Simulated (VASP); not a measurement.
MoSeO, a slab with vacuum:

```xyz
3
Lattice="3.0577 0.0000 0.0000 -1.5289 2.6481 0.0000 0.0000 0.0000 30.1550" Properties=species:S:1:pos:R:3 pbc="T T T"
Mo    0.0000    1.7654    9.2174
O     1.5289    0.8827   10.3199
Se    1.5289    0.8827    7.4628
```

Base run:

| Item | Value |
| --- | --- |
| Program | VASP 6.6.1 |
| Functional | PBE |
| Potentials or basis | VASP PAW PBE potentials, release 64 (Mo_sv, O, Se) |
| Cutoff | 520 eV |
| k mesh | 8 × 8 × 1 |
| Occupations | gaussian, width 0.01 eV |
| Spin | no spin polarisation |

Its results: band gap on the k mesh 0.89 eV (least direct gap 2.01 eV); largest force 0.395 eV/Å.

Question: The run is repeated on the same cell with these changes: k mesh from 8 × 8 × 1 to 3 × 3 × 1. What comes out?

Answer: Band gap on the k mesh 0.80 eV (least direct gap 1.95 eV); largest force 0.340 eV/Å.

Caveats: some runs use coarse meshes.

A k mesh can miss the band edges.

Cost: of two timed runs behind this (PBE single point; inputs of 3 atoms), the shorter took 16 s of wall time and the longer 53 s, on one MPI rank of Intel Xeon 8481C. Launch command: `mpirun -np 1 vasp_std > vasp.out`. The hosts were shared with other jobs, which can slow a run.
